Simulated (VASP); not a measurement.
# MgC2 (Fm-3m) in VASP: single point with PBE

Aim: the single point of MgC2 with PBE.

All numbers are computed with VASP 6.6.1; they aren't measurements. Logs are shortened: lines on timing, memory, paths and dates and some standing lists are left out, and cuts for length are marked.

## Step 1: The cell of the first run

The structure is cubic, space group Fm-3m (No. 225). The conventional cell has a = 5.143 Å, b = 5.143 Å, c = 5.143 Å, α = 90.00°, β = 90.00°, γ = 90.00°. Within 2.9 Å of Mg (site symmetry m-3m) lie 8 C at 2.23 Å. Within 2.9 Å of C (site symmetry -43m) lie 4 Mg at 2.23 Å and 6 C at 2.57 Å.

## Step 2: Single point, PBE

File INCAR:

```
ALGO = Normal
EDIFF = 1E-6
ENCUT = 600
GGA = PE
GGA_COMPAT = False
ISIF = 2
ISMEAR = 1
LASPH = True
LCHARG = False
LREAL = False
LWAVE = False
NBANDS = 12
NELM = 120
PREC = Accurate
SIGMA = 0.02
```

File KPOINTS:

```
k-points
0
Gamma
  6 6 6
```

File POSCAR:

```
MgC2
1.0
    0.0000000000      2.5716096697      2.5716096697
    2.5716096697      0.0000000000      2.5716096697
    2.5716096697      2.5716096697      0.0000000000
Mg C
1 2
Direct
    0.0000000000      0.0000000000      0.0000000000
    0.2500000000      0.2500000000      0.2500000000
    0.7500000000      0.7500000000      0.7500000000
```

Potentials or basis: VASP PAW PBE potentials, release 64 (Mg, C).

Started as:

```bash
> cat potpaw_PBE.64/Mg/POTCAR potpaw_PBE.64/C/POTCAR > POTCAR
> mpirun -np 1 vasp_std > vasp.out
```

OUTCAR:

```text
EDIFF = 1E-6
   ENCUT = 600
   GGA = PE
   ISIF = 2
   ISMEAR = 1
   LASPH = True
   LREAL = False
   NELM = 120
   PREC = Accurate

 ion  position               nearest neighbor table
   1  0.000  0.000  0.000-   3 2.23   3 2.23   3 2.23   2 2.23   3 2.23   2 2.23   2 2.23   2 2.23

   2  0.250  0.250  0.250-   1 2.23   1 2.23   1 2.23   1 2.23
   3  0.750  0.750  0.750-   1 2.23   1 2.23   1 2.23   1 2.23

  LATTYP: Found a face centered cubic cell.
 ALAT       =     5.1432193394

  Lattice vectors:

 A1 = (   0.0000000000,   2.5716096697,   2.5716096697)
 A2 = (   2.5716096697,   0.0000000000,   2.5716096697)
 A3 = (   2.5716096697,   2.5716096697,   0.0000000000)

Analysis of symmetry for initial positions (statically):
=====================================================================
 Subroutine PRICEL returns:
 Original cell was already a primitive cell.

 Routine SETGRP: Setting up the symmetry group for a
 face centered cubic supercell.

 Subroutine GETGRP returns: Found 48 space group operations
 (whereof 48 operations were pure point group operations)
 out of a pool of 48 trial point group operations.

The static configuration has the point symmetry O_h .

Analysis of symmetry for dynamics (positions and initial velocities):
=====================================================================
 Subroutine PRICEL returns:
 Original cell was already a primitive cell.

 Routine SETGRP: Setting up the symmetry group for a
 face centered cubic supercell.

 Subroutine GETGRP returns: Found 48 space group operations
 (whereof 48 operations were pure point group operations)
 out of a pool of 48 trial point group operations.

The dynamic configuration has the point symmetry O_h .

 Subroutine INISYM returns: Found 48 space group operations
 (whereof 48 operations are pure point group operations),
 and found     1 'primitive' translations

----------------------------------------------------------------------------------------

                                     Primitive cell

  volume of cell :      34.0130

  direct lattice vectors                    reciprocal lattice vectors
     0.000000000  2.571609670  2.571609670    -0.194430751  0.194430751  0.194430751
     2.571609670  0.000000000  2.571609670     0.194430751 -0.194430751  0.194430751
     2.571609670  2.571609670  0.000000000     0.194430751  0.194430751 -0.194430751

  length of vectors
     3.636805272  3.636805272  3.636805272     0.336763940  0.336763940  0.336763940

  position of ions in fractional coordinates (direct lattice)
     0.000000000  0.000000000  0.000000000
     0.250000000  0.250000000  0.250000000
     0.750000000  0.750000000  0.750000000

  ion indices of the primitive-cell ions
   primitive index   ion index
                 1           1
                 2           2
                 3           3

----------------------------------------------------------------------------------------

 KPOINTS: k-points

Automatic generation of k-mesh.
 Grid dimensions read from file:
 generate k-points for:    6    6    6

 Generating k-lattice:

  Cartesian coordinates                     Fractional coordinates (reciprocal lattice)
    -0.032405125  0.032405125  0.032405125     0.166666667  0.000000000  0.000000000
     0.032405125 -0.032405125  0.032405125     0.000000000  0.166666667  0.000000000
     0.032405125  0.032405125 -0.032405125     0.000000000  0.000000000  0.166666667

  Length of vectors
     0.056127323  0.056127323  0.056127323

  Shift w.r.t. Gamma in fractional coordinates (k-lattice)
     0.000000000  0.000000000  0.000000000

 Subroutine IBZKPT returns following result:
 ===========================================

 Found     16 irreducible k-points:

 Following reciprocal coordinates:
            Coordinates               Weight
  0.000000  0.000000  0.000000      1.000000
  0.166667  0.000000  0.000000      8.000000
  0.333333  0.000000  0.000000      8.000000
  0.500000  0.000000  0.000000      4.000000
  0.166667  0.166667  0.000000      6.000000
  0.333333  0.166667  0.000000     24.000000
[... 8 lines left out ...]
 -0.333333  0.333333  0.166667     24.000000
 -0.333333  0.500000  0.166667     12.000000
   k-points           NKPTS =     16   k-points in BZ     NKDIM =     16   number of bands    NBANDS=     12
   number of dos      NEDOS =    301   number of ions     NIONS =      3
   total plane-waves  NPLWV =  27000
   dimension x,y,z NGX =    30 NGY =   30 NGZ =   30
   dimension x,y,z NGXF=    60 NGYF=   60 NGZF=   60
   ions per type =               1   2
   NGX,Y,Z   is equivalent  to a cutoff of  13.71, 13.71, 13.71 a.u.
   NGXF,Y,Z  is equivalent  to a cutoff of  27.43, 27.43, 27.43 a.u.
 SYSTEM =  unknown system
   PREC   = accura    normal or accurate (medium, high low for compatibility)
   ISTART =      0    job   : 0-new  1-cont  2-samecut
   ICHARG =      2    charge: 1-file 2-atom 10-const
   ISPIN  =      1    spin polarized calculation?
   LNONCOLLINEAR =      F non collinear calculations
   LSORBIT =      F    spin-orbit coupling
   LASPH  =      T    aspherical Exc in radial PAW
   ENCUT  =  600.0 eV  44.10 Ry    6.64 a.u.   7.26  7.26  7.26*2*pi/ulx,y,z
   NELM   =    120;   NELMIN=  2; NELMDL= -5     # of ELM steps
   EDIFF  = 0.1E-05   stopping-criterion for ELM
   LREAL  =      F    real-space projection
   EDIFFG = 0.1E-04   stopping-criterion for IOM
   NSW    =      0    number of steps for IOM
   IBRION =     -1    ionic relax: 0-MD 1-quasi-New 2-CG
   NFREE  =      0    steps in history (QN), initial steepest desc. (CG)
   ISIF   =      2    stress and relaxation
   ISYM   =      2    0-nonsym 1-usesym 2-fastsym
   POTIM  = 0.5000    time-step for ionic-motion
   TEBEG  =    0.0;   TEEND  =   0.0 temperature during run
   PSTRESS=    0.0 pullay stress
   NELECT =      10.0000    total number of electrons
   NUPDOWN=      -1.0000    fix difference up-down
   EMIN   =  10.00;   EMAX   =-10.00  energy-range for DOS
   EFERMI =   0.00;   METHOD = LEGACY
   ISMEAR =     1;   SIGMA  =   0.02  broadening in eV -4-tet -1-fermi 0-gaus
   EFERMI_NEDOS =   21; number of points for ismear=-14 and -15
   IALGO  =     38    algorithm
   IMIX   =      4    mixing-type and parameters
     AMIX     =   0.40;   BMIX     =  1.00
     AMIX_MAG =   1.60;   BMIX_MAG =  1.00
  volume/ion in A,a.u.               =      11.34        76.51
  Fermi-wavevector in a.u.,A,eV,Ry     =   1.088579  2.057115 16.122949  1.185003
  Thomas-Fermi vector in A             =   2.224763
   LORBIT       =      0    0 simple, 1 ext, 2 COOP (PROOUT), +10 PAW based schemes
   GGA     = PE    functional components
   LHFCALC =     F    Hartree Fock is set to
   AEXX    =    0.0000 exact exchange contribution
   IVDW    =     0    specifies the selected vdW correction
   LEPSILON=     F    determine dielectric tensor
   LRPA    =     F    only Hartree local field effects (RPA)
 non-spin polarized calculation
 Methfessel and Paxton  Order N= 1 SIGMA  =   0.02
  energy-cutoff  :      600.00
  volume of cell :       34.01
 maximum number of plane-waves:      1158
 NGX is ok and might be reduce to    30

 number of electron      10.0000000 magnetization

 Free energy of the ion-electron system (eV)
  ---------------------------------------------------
  ext. energy  EPLUGINS =         0.00000000
  ---------------------------------------------------
  free energy    TOTEN  =       -12.74860394 eV

  energy without entropy =      -12.74857206  energy(sigma->0) =      -12.74859332

 E-fermi :   3.3111     XC(G=0): -10.4440

 val. band max:        3.2994249320   @ k =  -0.3333   0.3333   0.1667
 cond. band min:       3.3274965805   @ k =  -0.3333   0.3333   0.1667
 fundamental gap:      0.0280716485
 Fermi energy:         3.3110714362

 k-point     1 :       0.0000    0.0000    0.0000
  band No.  band energies     occupation
      1      -9.5493      2.00000
      2      -1.8739      2.00000
      3       1.8341      2.00000
      4       1.8341      2.00000
      5       1.8341      2.00000
      6       5.7467      0.00000
      7       5.7467      0.00000
      8       5.7467      0.00000
      9      12.8675      0.00000
     10      12.8675      0.00000
     11      12.8675      0.00000
     12      14.2789      0.00000

 k-point     2 :       0.1667    0.0000    0.0000
  band No.  band energies     occupation
      1      -9.1911      2.00000
      2      -2.7861      2.00000
      3       1.9298      2.00000
      4       1.9298      2.00000
      5       2.2442      2.00000
      6       5.1690      0.00000
      7       5.1690      0.00000
      8       5.2578      0.00000
      9      12.8629      0.00000
     10      13.4979      0.00000
     11      13.4979      0.00000
     12      15.0190      0.00000

 k-point     3 :       0.3333    0.0000    0.0000
  band No.  band energies     occupation
      1      -8.1541      2.00000
      2      -4.6293      2.00000
      3       2.2753      2.00000
      4       2.2753      2.00000
      5       2.8138      2.00000
      6       4.0130      0.00000
      7       4.0130      0.00000
      8       4.2989      0.00000
      9      13.7060      0.00000
     10      15.3087      0.00000
     11      15.3087      0.00000
     12      15.9949      0.00000
[... 166 lines left out ...]
 k-point    15 :      -0.3333    0.3333    0.1667
  band No.  band energies     occupation
      1      -6.0776      2.00000
      2      -6.0297      2.00000
      3      -0.4695      2.00000
      4      -0.2880      2.00000
      5       3.2994      1.82385
      6       3.3275      0.00942
      7       6.3914      0.00000
      8       6.6415      0.00000
      9      13.2832      0.00000
     10      14.1052      0.00000
     11      18.6187      0.00000
     12      18.6745      0.00000

 k-point    16 :      -0.3333    0.5000    0.1667
  band No.  band energies     occupation
      1      -6.3252      2.00000
      2      -5.2236      2.00000
      3      -1.5055      2.00000
      4      -0.4183      2.00000
      5       1.9123      2.00000
      6       4.8931      0.00000
      7       6.7897      0.00000
      8       7.3138      0.00000
      9      11.4077      0.00000
     10      15.4152      0.00000
     11      18.6519      0.00000
     12      19.9904      0.00000

------------------------ aborting loop because EDIFF is reached ----------------------------------------

  FORCE on cell =-STRESS in cart. coord.  units (eV):
  Direction    XX          YY          ZZ          XY          YZ          ZX
  --------------------------------------------------------------------------------------
  -------------------------------------------------------------------------------------
  Total       -0.3763930     -0.3763930     -0.3763930     -0.0000000      0.0000000      0.0000000
  in kB      -17.7299262    -17.7299262    -17.7299262     -0.0000000      0.0000000      0.0000000
  external PRESSURE =     -17.7299262 kB  Pullay stress =       0.0000000 kB

 VOLUME and BASIS-vectors are now :
 -----------------------------------------------------------------------------
  energy-cutoff  :      600.00
  volume of cell :       34.01
      direct lattice vectors                 reciprocal lattice vectors
     0.000000000  2.571609670  2.571609670    -0.194430751  0.194430751  0.194430751
     2.571609670  0.000000000  2.571609670     0.194430751 -0.194430751  0.194430751
     2.571609670  2.571609670  0.000000000     0.194430751  0.194430751 -0.194430751

 POSITION                                       TOTAL-FORCE (eV/Angst)
 -----------------------------------------------------------------------------------
      0.00000      0.00000      0.00000        -0.000000     -0.000000      0.000000
      1.28580      1.28580      1.28580         0.000000      0.000000     -0.000000
      3.85741      3.85741      3.85741        -0.000000     -0.000000     -0.000000
 -----------------------------------------------------------------------------------
    total drift:                               -0.000000      0.000000      0.000000

  FREE ENERGIE OF THE ION-ELECTRON SYSTEM (eV)
  ---------------------------------------------------
  free  energy   TOTEN  =       -12.7486039441 eV

  energy  without entropy=      -12.7485720588  energy(sigma->0) =      -12.74859332
```

It took 7.5 s on 1 thread of Intel Xeon (Emerald Rapids), shared host; peak memory 0.16 GiB.

What came out:

| Item | Value |
| --- | --- |
| Free energy | -12.7486 eV |
| Pressure | -1.8 GPa |
| Band gap on the k mesh | zero (bands 5 and 6 overlap by 0.46 eV) |

The gap in the log of VASP goes by the Fermi energy; the results here count the filled bands.